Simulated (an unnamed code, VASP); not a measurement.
SiC: VASP beside the unnamed code

```
CELL_PARAMETERS angstrom
1.54588 -2.67755 0.00000
0.00000 0.00000 -5.07402
10.57434 6.10510 0.00000
ATOMIC_POSITIONS crystal
Si 0.50000 0.99544 0.73096
Si 0.00000 0.99544 0.07310
Si 0.50000 0.99544 0.29238
Si 0.00000 0.99544 0.51167
Si 0.00000 0.49544 0.80406
Si 0.50000 0.49544 0.14619
Si 0.00000 0.49544 0.36548
Si 0.50000 0.49544 0.58477
C 0.50000 0.61956 0.73096
C 0.00000 0.61956 0.07310
C 0.50000 0.61956 0.29238
C 0.00000 0.61956 0.51167
C 0.00000 0.11956 0.80406
C 0.50000 0.11956 0.14619
C 0.00000 0.11956 0.36548
C 0.50000 0.11956 0.58477
```

Alike in both runs: task single point; functional PBE; k mesh 9 × 5 × 3; occupations gaussian, width 0.05 eV; no spin polarisation.

|  | VASP | unnamed code |
| --- | --- | --- |
| version | VASP 6.6.1 | unnamed code |
| potentials or method | VASP PAW PBE potentials, release 64 (Si, C) | scalar-relativistic, plane waves, PAW |
| plane-wave cutoff (eV) | 520 | 420 |
| valence electrons in the cell | 64 | 64 |

The unnamed code gave:

| Property | Result |
| --- | --- |
| gap on the k mesh at the Fermi level (eV) | 0.38 |
| least direct gap on the mesh (eV) | 0.80 |
| pressure (GPa) | -4.2 |
| traceless stress, the component that is largest in VASP (GPa) | -3.09 |
| rms of the force components (eV/Å) | 0.787 |

Task: Which values does VASP return?

Result: gap on the k mesh at the Fermi level (eV): 0.37; least direct gap on the mesh (eV): 0.79; pressure (GPa): -4.2; traceless stress, the component that is largest in VASP (GPa): -3.12; rms of the force components (eV/Å): 0.784.

Atom by atom the forces differ by 0.006 eV/Å (rms over components). The functional is the same, so the differences come from potentials, cutoffs and numerics.

Time and hardware:

- unnamed code: 6.6 s of wall time on 2 threads of an Intel Xeon 6975P-C (Granite Rapids), started by `dft run input.yaml --threads 2 --pin off --max-ram 5120MiB --backend cpu --events-out ev --progress --plain --runs-dir out`.

Each run was timed once on a host shared with other jobs, which can slow it. A time includes anything else that the run computed. The unnamed code was a development build. These times show the scale of the cost.
